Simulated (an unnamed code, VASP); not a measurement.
# Ge: VASP beside the unnamed code

The input INCAR:

```
PREC     = Accurate       # precision mode
ENCUT    = 520            # plane-wave cutoff, eV
EDIFF    = 1E-8           # SCF threshold, eV
ISMEAR   = -1             # smearing method
SIGMA    = 0.05           # smearing width, eV
LREAL    = F              # projectors in reciprocal space
LASPH    = T              # aspherical terms in the spheres
NELM     = 60             # most SCF steps
ALGO     = Normal         # electronic algorithm
ISIF     = 2              # what is computed and relaxed
LWAVE    = F              # write WAVECAR
LCHARG   = F              # write CHGCAR
GGA      = PS             # functional
LEFG     = T            
NBANDS   = 21             # bands
```

KPOINTS

```
Automatic mesh
0
Gamma
  11 11 11
```

File POSCAR:

```
Ge
1.0
    0.0282877000      2.8429138500      2.8429138500
    2.8429138500      0.0282877000      2.8429138500
    2.8429138500      2.8429138500      0.0282877000
Ge
2
Direct
    0.5000000000      0.5000000000      0.5000000000
    0.7500000000      0.7500000000      0.7500000000
```

Input for the unnamed code:

```yaml
crystal:
  lattice:
    - [0.0282877, 2.84291385, 2.84291385]
    - [2.84291385, 0.0282877, 2.84291385]
    - [2.84291385, 2.84291385, 0.0282877]
  atoms:
    - { symbol: Ge, position: [0.5, 0.5, 0.5] }
    - { symbol: Ge, position: [0.75, 0.75, 0.75] }
kpoints:
  mp_grid: { grid: [11, 11, 11] }
scf:
  occupations: { method: fermi_dirac, width: 0.05 }
hamiltonian:
  xc: pbesol
  pseudopotentials: { kind: paw }
output:
  forces: true
  stress: true
  eigenvalues: true
  efg: { contact_densities: true }
  write_density: true
  write_potential: true
  elf: true
  volumetric_format: npy
```

Change from the starting cell: equal xy, yz and zx shear strains of +1 %, PAW files.

Alike in both runs: task electric field gradients; functional PBEsol; k mesh 11 × 11 × 11; occupations fermi-dirac, width 0.05 eV; no spin polarisation.

```csv
,VASP,unnamed code
version,VASP 6.6.1,unnamed code
potentials or method,"VASP PAW PBE potentials, release 64 (Ge_d)","PAW with the unnamed code's default frozen-core files, scalar-relativistic"
plane-wave cutoff (eV),520,420
valence electrons in the cell,28,28
```

The unnamed code gave:

| Quantity | Value |
| --- | --- |
| pressure (GPa) | 0.7 |
| traceless stress, the component that is largest in VASP (GPa) | -0.81 |
| rms of the force components (eV/Å) | 0.083 |
| size of Vzz on the site where it differs most (V/Å²) | 9.7 |

Task: Estimate VASP's values.

Result: Pressure (GPa): 0.6; traceless stress, the component that is largest in VASP (GPa): -0.81; rms of the force components (eV/Å): 0.082; size of Vzz on the site where it differs most (V/Å²): 9.7.

VASP's potentials were made for PBE, not for PBEsol. Atom by atom the forces differ by 0.001 eV/Å (rms over components).

Run times:

- unnamed code: 9.2 s of wall time on 1 thread of an Arm Neoverse V1, started by `dft run input.yaml --threads 1 --pin off --max-ram 3072MiB --backend cpu --events-out ev --progress --plain --runs-dir out`.

Each time is that of a single run on a host shared with other jobs, which can slow it. A time includes anything else that the run computed. The unnamed code was a development build. These times show the scale of the cost.
